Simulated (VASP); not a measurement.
Write the native input for VASP 6.6.1 that does the following.

```yaml
Task: single point
Functional: PBEsol
Potentials_or_basis: VASP PAW PBE potentials, release 64 (Co, In_d, As)
Cutoff: 520 eV
k_mesh: 3 × 3 × 3
Occupations: gaussian, width 0.05 eV
Spin: collinear spin, zero start
Starting_moments: "[0.0, 0.0, 0.0, 0.0, 0.0, 0.0, 0.0, 0.0, 0.0, 0.0, 0.0, 0.0, 0.0, 0.0, 0.0, 0.0] μB"
Fixed_moment: 0 μB
Hubbard_terms: Co d U = 4.0 eV
Dipole_correction: no
Further_INCAR_settings: LREAL = Auto; ALGO = Normal; EDIFF = 1e-06; NBANDS = 88
```

The structure of In7CoAs8 lies in POSCAR:

```
In7CoAs8
1.0
    0.0000000000      6.0580000000      6.0580000000
    6.0580000000      0.0000000000      6.0580000000
    6.0580000000      6.0580000000      0.0000000000
Co In As
1 7 8
Direct
    0.0000000000      0.0000000000      1.0000000000
    0.0033947217      0.0033947217      0.4966052783
    0.0033947217      0.4966052783      0.0033947217
    0.0033947217      0.4966052783      0.4966052783
    0.4966052783      0.0033947217      0.0033947217
    0.4966052783      0.0033947217      0.4966052783
    0.4966052783      0.4966052783      0.0033947217
    0.5000000000      0.5000000000      0.5000000000
    0.1172760432      0.1172760432      0.1172760432
    0.1172760432      0.1172760432      0.6481718705
    0.1172760432      0.6481718705      0.1172760432
    0.1236636802      0.6254454399      0.6254454399
    0.6481718705      0.1172760432      0.1172760432
    0.6254454399      0.1236636802      0.6254454399
    0.6254454399      0.6254454399      0.1236636802
    0.6254454399      0.6254454399      0.6254454399
```

These files were run (other wordings do the same):

INCAR

```
SYSTEM = In7CoAs8
PREC = Accurate
ENCUT = 520
EDIFF = 1E-6
ISMEAR = 0
SIGMA = 0.05
LREAL = Auto
LASPH = .TRUE.
NELM = 150
ALGO = Normal
ISIF = 2
LWAVE = .FALSE.
LCHARG = .FALSE.
ISPIN = 2
MAGMOM = 0 0 0 0 0 0 0 0 0 0 0 0 0 0 0 0
LORBIT = 11
NUPDOWN = 0.0
LMAXMIX = 4
LDAU = .TRUE.
LDAUTYPE = 2
LDAUL = 2 -1 -1
LDAUU = 4 0 0
LDAUJ = 0 0 0
LDAUPRINT = 1
GGA = PS
NBANDS = 88
```

KPOINTS

```
regular mesh
0
G
  3 3 3
  0 0 0
```

Potentials or basis: VASP PAW PBE potentials, release 64 (Co, In_d, As).

Command:

```sh
$ cat potpaw_PBE.64/Co/POTCAR potpaw_PBE.64/In_d/POTCAR potpaw_PBE.64/As/POTCAR > POTCAR
$ mpirun -np 1 vasp_std > vasp.out
```

Results of the run:

```
Pressure                                              : -2.2 GPa
Largest force                                         : 1.113 eV/Å
Net moment                                            : 0.00 μB per cell
Valence electrons inside the program's atomic spheres : Co 8.08; In 11.44, 11.46 (each value once); As 2.74, 2.79 (each value once)
```

Caveat: the PAW data sets were made with another functional, which shifts forces and pressure a little; the total moment is fixed, so each spin has its own Fermi level; the U is typed as a test and isn't derived for this compound.

Run time: 20 min on 1 thread of Intel Xeon 8481C (shared host), peak memory 0.87 GiB.
